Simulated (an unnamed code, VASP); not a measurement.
**NbTe: VASP beside the unnamed code**

```xyz
2
Lattice="0.0000 3.1847 3.1847 3.1847 0.0000 3.1847 3.1847 3.1847 0.0000" Properties=species:S:1:pos:R:3 pbc="T T T"
Nb    0.0000    0.0000    0.0000
Te    1.5923    1.5923    1.5923
```

Alike in both runs: task single point; functional PBE; k mesh 10 × 10 × 10; occupations gaussian, width 0.05 eV; no spin polarisation.

```csv
,VASP,unnamed code
version,VASP 6.6.1,unnamed code
potentials or method,"VASP PAW PBE potentials, release 64 (Nb_sv, Te)","scalar-relativistic, plane waves, PAW"
plane-wave cutoff (eV),520,420
valence electrons in the cell,19,29
```

|  | VASP | unnamed code | unnamed code less VASP |
| --- | --- | --- | --- |
| pressure (GPa) | -2.8 | -2.7 | +0.10 |

VASP's potentials hold 19 valence electrons a cell and the unnamed code's 29, so a difference there can come from the potentials and not from the codes.

Spin-orbit coupling is off throughout.
